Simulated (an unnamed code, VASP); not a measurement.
# GaSb in VASP and in the unnamed code

```
CELL_PARAMETERS angstrom
0.00000 3.02508 3.02508
3.02508 0.00000 3.02508
3.02508 3.02508 0.00000
ATOMIC_POSITIONS crystal
Ga 0.00000 0.00000 0.00000
Sb 0.25000 0.25000 0.25000
```

Alike in both runs: functional LDA; k mesh 10 × 10 × 10; occupations gaussian, width 0.1 eV; no spin polarisation.

The unnamed code relaxed the structure, and its values are those at the end. VASP's run is a single point on that final structure, the one shown.

|  | VASP | unnamed code |
| --- | --- | --- |
| version | VASP 6.6.1 | unnamed code |
| potentials or method | VASP PAW LDA potentials, release 64 (Ga_d, Sb), cutoff 520 eV | plane-wave PAW, scalar-relativistic |
| valence electrons in the cell | 18 | 28 |

The unnamed code gave:

```
pressure (GPa) : 0.0
```

Estimate VASP's values.

pressure (GPa): 0.2.

LDA's correlation is that of Perdew and Zunger in VASP and of Perdew and Wang (1992) in the unnamed code. VASP's potentials hold 18 valence electrons a cell and the unnamed code's 28, so a difference there can come from the potentials and not from the codes.

Neither program's run includes spin-orbit coupling.

Run times:

- unnamed code: 11 s of wall time on 4 threads of an Intel Xeon at 2.3 GHz, started by `dft run input.yaml --threads 4 --pin off --max-ram 7168MiB --backend cpu --events-out ev --progress --plain --runs-dir out`.

Each time is that of a single run on a shared host, so it is rough. The unnamed code's time covers its whole relaxation, of 4 steps. The unnamed code was a development build.
